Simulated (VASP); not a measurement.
# GaReSi (P4/nmm) in VASP: relaxation of the atoms with PBE

Aim: the relaxation of the atoms of GaReSi with PBE.

Everything below comes from runs of VASP 6.6.1. Logs are shortened: lines on timing, memory, paths and dates and some standing lists are left out, and cuts for length are marked.

## (1) The cell of the first run

The structure is tetragonal, space group P4/nmm (No. 129). The conventional cell has a = 3.194 Å, b = 3.194 Å, c = 8.054 Å, α = 90.00°, β = 90.00°, γ = 90.00°. Within 3.5 Å of Ga (site symmetry 4mm) lie 8 Ga at 2.64 to 3.19 Å and 1 Si at 2.66 Å and 5 Re at 2.70 to 2.86 Å. Within 3.4 Å of Si (site symmetry 4mm) lie 5 Re at 2.54 to 2.55 Å and 8 Si at 2.64 to 3.19 Å and 1 Ga at 2.66 Å. Within 3.4 Å of Re (site symmetry 4mm) lie 5 Si at 2.54 to 2.55 Å and 5 Ga at 2.70 to 2.86 Å and 4 Re at 3.19 Å.

## (2) Relaxation of the atoms, PBE

INCAR

```
SYSTEM = GaReSi
ALGO = Normal ; EDIFF = 1E-7
EDIFFG = -0.02 ; ENCUT = 520
GGA = PE ; IBRION = 2
ISIF = 2 ; ISMEAR = -1
KPAR = 4 ; LASPH = .TRUE.
LCHARG = .FALSE. ; LREAL = .FALSE.
LWAVE = .FALSE. ; NELM = 60
NSW = 80 ; PREC = Accurate
SIGMA = 0.05
```

KPOINTS

```
k-points
0
G
  10 10 4
  0 0 0
```

POSCAR

```
GaReSi
1.0
    3.1942000000      0.0000000000      0.0000000000
    0.0000000000      3.1942000000      0.0000000000
    0.0000000000      0.0000000000      8.0540000000
Ga Si Re
2 2 2
Direct
    0.5000000000      0.0000000000      0.9146000000
    0.0000000000      0.5000000000      0.0854000000
    0.0000000000      0.5000000000      0.4152000000
    0.5000000000      0.0000000000      0.5848000000
    0.0000000000      0.5000000000      0.7306300000
    0.5000000000      0.0000000000      0.2693700000
```

Potentials or basis: VASP PAW PBE potentials, release 64 (Ga_d, Si, Re).

The run is started by

```console
> cat potpaw_PBE.64/Ga_d/POTCAR potpaw_PBE.64/Si/POTCAR potpaw_PBE.64/Re/POTCAR > POTCAR
> mpirun -np 4 vasp_std > vasp.out
```

OUTCAR:

```text
SYSTEM = GaReSi
   EDIFF = 1E-7
   EDIFFG = -0.02
   ENCUT = 520
   GGA = PE
   IBRION = 2
   ISIF = 2
   ISMEAR = -1
   LASPH = .TRUE.
   LREAL = .FALSE.
   NELM = 60
   NSW = 80
   PREC = Accurate

 ion  position               nearest neighbor table
   1  0.500  0.000  0.915-   2 2.64   2 2.64   2 2.64   2 2.64   4 2.66   5 2.70   5 2.70   5 2.70
                             5 2.70   6 2.86
   2  0.000  0.500  0.085-   1 2.64   1 2.64   1 2.64   1 2.64   3 2.66   6 2.70   6 2.70   6 2.70
                             6 2.70   5 2.86
   3  0.000  0.500  0.415-   5 2.54   6 2.55   6 2.55   6 2.55   6 2.55   4 2.64   4 2.64   4 2.64
                             4 2.64   2 2.66
   4  0.500  0.000  0.585-   6 2.54   5 2.55   5 2.55   5 2.55   5 2.55   3 2.64   3 2.64   3 2.64
                             3 2.64   1 2.66
   5  0.000  0.500  0.731-   3 2.54   4 2.55   4 2.55   4 2.55   4 2.55   1 2.70   1 2.70   1 2.70
                             1 2.70   2 2.86
   6  0.500  0.000  0.269-   4 2.54   3 2.55   3 2.55   3 2.55   3 2.55   2 2.70   2 2.70   2 2.70
                             2 2.70   1 2.86

  LATTYP: Found a simple tetragonal cell.
 ALAT       =     3.1942000000
 C/A-ratio  =     2.5214451193

  Lattice vectors:

 A1 = (   3.1942000000,   0.0000000000,   0.0000000000)
 A2 = (   0.0000000000,   3.1942000000,   0.0000000000)
 A3 = (   0.0000000000,   0.0000000000,   8.0540000000)

Analysis of symmetry for initial positions (statically):
=====================================================================
 Subroutine PRICEL returns:
 Original cell was already a primitive cell.

 Routine SETGRP: Setting up the symmetry group for a
 simple tetragonal supercell.

 Subroutine GETGRP returns: Found 16 space group operations
 (whereof  8 operations were pure point group operations)
 out of a pool of 16 trial point group operations.

The static configuration has the point symmetry D_2d.
 The point group associated with its full space group is D_4h.

Analysis of symmetry for dynamics (positions and initial velocities):
=====================================================================
 Subroutine PRICEL returns:
 Original cell was already a primitive cell.

 Routine SETGRP: Setting up the symmetry group for a
 simple tetragonal supercell.

 Subroutine GETGRP returns: Found 16 space group operations
 (whereof  8 operations were pure point group operations)
 out of a pool of 16 trial point group operations.

The dynamic configuration has the point symmetry D_2d.
 The point group associated with its full space group is D_4h.

 Subroutine INISYM returns: Found 16 space group operations
 (whereof  8 operations are pure point group operations),
 and found     1 'primitive' translations

----------------------------------------------------------------------------------------

                                     Primitive cell

  volume of cell :      82.1743

  direct lattice vectors                    reciprocal lattice vectors
     3.194200000  0.000000000  0.000000000     0.313067435  0.000000000  0.000000000
     0.000000000  3.194200000  0.000000000     0.000000000  0.313067435  0.000000000
     0.000000000  0.000000000  8.054000000     0.000000000  0.000000000  0.124161907

  length of vectors
     3.194200000  3.194200000  8.054000000     0.313067435  0.313067435  0.124161907

  position of ions in fractional coordinates (direct lattice)
     0.500000000  0.000000000  0.914600000
     0.000000000  0.500000000  0.085400000
     0.000000000  0.500000000  0.415200000
     0.500000000  0.000000000  0.584800000
     0.000000000  0.500000000  0.730630000
     0.500000000  0.000000000  0.269370000

  ion indices of the primitive-cell ions
   primitive index   ion index
                 1           1
                 2           2
                 3           3
                 4           4
                 5           5
                 6           6

----------------------------------------------------------------------------------------

 KPOINTS: k-points

Automatic generation of k-mesh.
 Grid dimensions read from file:
 generate k-points for:   10   10    4

 Generating k-lattice:

  Cartesian coordinates                     Fractional coordinates (reciprocal lattice)
     0.031306743  0.000000000  0.000000000     0.100000000  0.000000000  0.000000000
     0.000000000  0.031306743  0.000000000     0.000000000  0.100000000  0.000000000
     0.000000000  0.000000000  0.031040477     0.000000000  0.000000000  0.250000000

  Length of vectors
     0.031306743  0.031306743  0.031040477

  Shift w.r.t. Gamma in fractional coordinates (k-lattice)
     0.000000000  0.000000000  0.000000000

 Subroutine IBZKPT returns following result:
 ===========================================

 Found     63 irreducible k-points:

 Following reciprocal coordinates:
            Coordinates               Weight
  0.000000  0.000000  0.000000      1.000000
  0.100000  0.000000  0.000000      4.000000
  0.200000  0.000000  0.000000      4.000000
  0.300000  0.000000  0.000000      4.000000
  0.400000  0.000000  0.000000      4.000000
  0.500000  0.000000  0.000000      2.000000
[... 16 lines left out ...]
  0.100000  0.000000  0.250000      8.000000
  0.200000  0.000000  0.250000      8.000000
 [... further k-points ...]
   k-points           NKPTS =     63   k-points in BZ     NKDIM =     63   number of bands    NBANDS=     28
   number of dos      NEDOS =    301   number of ions     NIONS =      6
   total plane-waves  NPLWV =  34560
   dimension x,y,z NGX =    24 NGY =   24 NGZ =   60
   dimension x,y,z NGXF=    48 NGYF=   48 NGZF=  120
   ions per type =               2   2   2
   NGX,Y,Z   is equivalent  to a cutoff of  12.49, 12.49, 12.38 a.u.
   NGXF,Y,Z  is equivalent  to a cutoff of  24.98, 24.98, 24.77 a.u.
 SYSTEM =  GaReSi
   PREC   = accura    normal or accurate (medium, high low for compatibility)
   ISTART =      0    job   : 0-new  1-cont  2-samecut
   ICHARG =      2    charge: 1-file 2-atom 10-const
   ISPIN  =      1    spin polarized calculation?
   LNONCOLLINEAR =      F non collinear calculations
   LSORBIT =      F    spin-orbit coupling
   LASPH  =      T    aspherical Exc in radial PAW
   ENCUT  =  520.0 eV  38.22 Ry    6.18 a.u.   5.94  5.94 14.98*2*pi/ulx,y,z
   NELM   =     60;   NELMIN=  2; NELMDL= -5     # of ELM steps
   EDIFF  = 0.1E-06   stopping-criterion for ELM
   LREAL  =      F    real-space projection
   EDIFFG = -.2E-01   stopping-criterion for IOM
   NSW    =     80    number of steps for IOM
   IBRION =      2    ionic relax: 0-MD 1-quasi-New 2-CG
   NFREE  =      1    steps in history (QN), initial steepest desc. (CG)
   ISIF   =      2    stress and relaxation
   ISYM   =      2    0-nonsym 1-usesym 2-fastsym
   POTIM  = 0.5000    time-step for ionic-motion
   TEBEG  =    0.0;   TEEND  =   0.0 temperature during run
   PSTRESS=    0.0 pullay stress
   NELECT =      48.0000    total number of electrons
   NUPDOWN=      -1.0000    fix difference up-down
   EMIN   =  10.00;   EMAX   =-10.00  energy-range for DOS
   EFERMI =   0.00;   METHOD = LEGACY
   ISMEAR =    -1;   SIGMA  =   0.05  broadening in eV -4-tet -1-fermi 0-gaus
   EFERMI_NEDOS =   21; number of points for ismear=-14 and -15
   IALGO  =     38    algorithm
   IMIX   =      4    mixing-type and parameters
     AMIX     =   0.40;   BMIX     =  1.00
     AMIX_MAG =   1.60;   BMIX_MAG =  1.00
  volume/ion in A,a.u.               =      13.70        92.42
  Fermi-wavevector in a.u.,A,eV,Ry     =   1.368495  2.586081 25.480709  1.872779
  Thomas-Fermi vector in A             =   2.494454
   LORBIT       =      0    0 simple, 1 ext, 2 COOP (PROOUT), +10 PAW based schemes
   GGA     = PE    functional components
   LHFCALC =     F    Hartree Fock is set to
   AEXX    =    0.0000 exact exchange contribution
   IVDW    =     0    specifies the selected vdW correction
   LEPSILON=     F    determine dielectric tensor
   LRPA    =     F    only Hartree local field effects (RPA)
 conjugate gradient relaxation of ions
 non-spin polarized calculation
  energy-cutoff  :      520.00
  volume of cell :       82.17
 maximum number of plane-waves:      2264
 NGX is ok and might be reduce to    24

--------------------------------------- Ionic step        1  -------------------------------------------

 number of electron      47.9999999 magnetization

 Free energy of the ion-electron system (eV)
  ---------------------------------------------------
  ext. energy  EPLUGINS =         0.00000000
  ---------------------------------------------------
  free energy    TOTEN  =       -43.26324339 eV

  energy without entropy =      -43.26214298  energy(sigma->0) =      -43.26269319

------------------------ aborting loop because EDIFF is reached ----------------------------------------

  FORCE on cell =-STRESS in cart. coord.  units (eV):
  Direction    XX          YY          ZZ          XY          YZ          ZX
  --------------------------------------------------------------------------------------
  -------------------------------------------------------------------------------------
  Total        1.9417441      1.9417441      2.0331593      0.0000000      0.0000000      0.0000000
  in kB       37.8587906     37.8587906     39.6411425      0.0000000      0.0000000      0.0000000
  external PRESSURE =      38.4529079 kB  Pullay stress =       0.0000000 kB
[... 105 lines left out ...]
  energy  without entropy=      -43.2634946084  energy(sigma->0) =      -43.26404278

--------------------------------------- Ionic step        4  -------------------------------------------

 number of electron      47.9999999 magnetization

 Free energy of the ion-electron system (eV)
  ---------------------------------------------------
  ext. energy  EPLUGINS =         0.00000000
  ---------------------------------------------------
  free energy    TOTEN  =       -43.26468139 eV

  energy without entropy =      -43.26357743  energy(sigma->0) =      -43.26412941

 E-fermi :   9.5110     XC(G=0): -12.7582

 val. band max:        9.4227360329   @ k =   0.0000   0.0000   0.5000
 cond. band min:       9.6047550654   @ k =   0.2000   0.0000   0.0000
 fundamental gap:      0.1820190325
 Fermi energy:         9.5109909609

 k-point     1 :       0.0000    0.0000    0.0000
  band No.  band energies     occupation
      1      -5.7987      2.00000
      2      -5.7128      2.00000
      3      -5.6594      2.00000
      4      -5.6021      2.00000
      5      -5.6021      2.00000
      6      -5.4589      2.00000
[... 733 lines left out ...]
     27      12.1587      0.00000
     28      12.2675      0.00000

 [... further k-points ...]

------------------------ aborting loop because EDIFF is reached ----------------------------------------

  FORCE on cell =-STRESS in cart. coord.  units (eV):
  Direction    XX          YY          ZZ          XY          YZ          ZX
  --------------------------------------------------------------------------------------
  -------------------------------------------------------------------------------------
  Total        1.9473369      1.9473369      2.2641379      0.0000000      0.0000000      0.0000000
  in kB       37.9678350     37.9678350     44.1446038      0.0000000      0.0000000      0.0000000
  external PRESSURE =      40.0267580 kB  Pullay stress =       0.0000000 kB
[... 21 lines left out ...]
  FREE ENERGIE OF THE ION-ELECTRON SYSTEM (eV)
  ---------------------------------------------------
  free  energy   TOTEN  =       -43.2646813876 eV

  energy  without entropy=      -43.2635774344  energy(sigma->0) =      -43.26412941

 reached required accuracy - stopping structural energy minimisation
```

Wall time 76 s (4 MPI ranks of Intel Xeon Platinum 8259CL at 2.50GHz (Skylake/Cascade Lake), shared host); peak memory 0.28 GiB.

What came out:

* Free energy: -43.2647 eV
* Energy gained by relaxing: 0.2 meV/atom
* Ionic steps: 4
* Pressure after relaxing: 4.0 GPa
* Largest force after relaxing: 0.014 eV/Å
* Band gap on the k mesh: 0.18 eV (least direct gap 0.88 eV)

Forces in eV/Å, atoms in the order of the input:
```
Ga   0.000  0.000 -0.014
Ga   0.000  0.000  0.014
Si   0.000  0.000  0.005
Si   0.000  0.000 -0.005
Re   0.000  0.000  0.000
Re   0.000  0.000  0.000
```

Step by step:
| step | energy change (eV) | largest force (eV/Å) | pressure (GPa) |
| --- | --- | --- | --- |
| 1 | 0.0000 | 0.1660 | 3.85 |
| 2 | -0.0013 | 0.0290 | 4.01 |
| 3 | -0.0013 | 0.0268 | 3.99 |
| 4 | -0.0014 | 0.0138 | 4.00 |

Final structure:
```
Ga Si Re
1.0
     3.19420    0.00000    0.00000
     0.00000    3.19420    0.00000
     0.00000    0.00000    8.05400
Ga Si Re
2 2 2
Cartesian
  1.5971 0.0000 7.3661
  3.1942 1.5971 0.6879
  3.1942 1.5971 3.3472
  1.5971 0.0000 4.7068
  0.0000 1.5971 5.8767
  1.5971 0.0000 2.1773
```

Levels at points of the mesh, in eV from the valence-band top:
```
           k point  band 22  band 23  band 24  band 25  band 26  band 27
(0.00, 0.00, 0.00)    -0.92    -0.11     0.00     0.88     0.88     3.28
(0.50, 0.00, 0.00)    -2.39    -0.86    -0.86     1.53     1.53     2.93
(0.50, 0.50, 0.00)    -3.28    -0.92    -0.92     1.79     1.79     2.32
(0.00, 0.00, 0.50)    -1.41    -0.11     0.00     1.77     2.35     2.35
(0.50, 0.00, 0.50)    -2.77    -0.79    -0.79     1.69     1.69     3.60
(0.50, 0.50, 0.50)    -1.75    -1.55    -1.55     0.54     0.54     1.79
```

Caveat: spin-orbit coupling is left out, which moves the levels of the heavy elements. A k mesh can miss the band edges.
